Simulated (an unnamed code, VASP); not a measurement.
Two plane-wave programs on C

```
CELL_PARAMETERS angstrom
2.47150 -0.05033 0.07378
-1.27933 2.21587 -0.00001
0.25606 0.14780 9.18926
ATOMIC_POSITIONS crystal
C 0.34769 0.67385 0.00606
C 0.65231 0.32615 0.99394
```

Alike in both runs: task single point; functional PBEsol; k mesh 18 × 18 × 4; occupations gaussian, width 0.1 eV; no spin polarisation.

|  | VASP | unnamed code |
| --- | --- | --- |
| version | VASP 6.6.1 | unnamed code |
| potentials or method | VASP PAW PBE potentials, release 64 (C) | scalar-relativistic, plane waves, PAW |
| plane-wave cutoff (eV) | 520 | 420 |
| valence electrons in the cell | 8 | 8 |

```tsv
	VASP	unnamed code	unnamed code less VASP
gap on the k mesh at the Fermi level (eV)	0.24	0.24	+0.001
least direct gap on the mesh (eV)	0.24	0.24	+0.001
rms of the force components (eV/Å)	1.899	1.903	+0.0036
```

VASP's potentials were made for PBE, not for PBEsol. Atom by atom the forces differ by 0.005 eV/Å (rms over components). The functional is the same, so the differences come from potentials, cutoffs and numerics. The unnamed code's warnings: near symmetry operations not taken, xc potential rough in thin density.

Cost of the runs:

|  | VASP | unnamed code |
| --- | --- | --- |
| wall time | not given | 37 s |
| run on | 1 core | 1 thread |
| processor | Intel Xeon Platinum 8375C (Ice Lake) | not recorded |
| launch command | `mpirun -np 1 vasp_std > vasp.out` | `dft run input.yaml --threads 1 --pin off --max-ram 1331MiB --backend cpu --events-out ev --progress --plain --runs-dir out` |

Each run was timed once on a host shared with other jobs, which can slow it. A time includes anything else that the run computed. The unnamed code was a development build. These times show the scale of the cost.
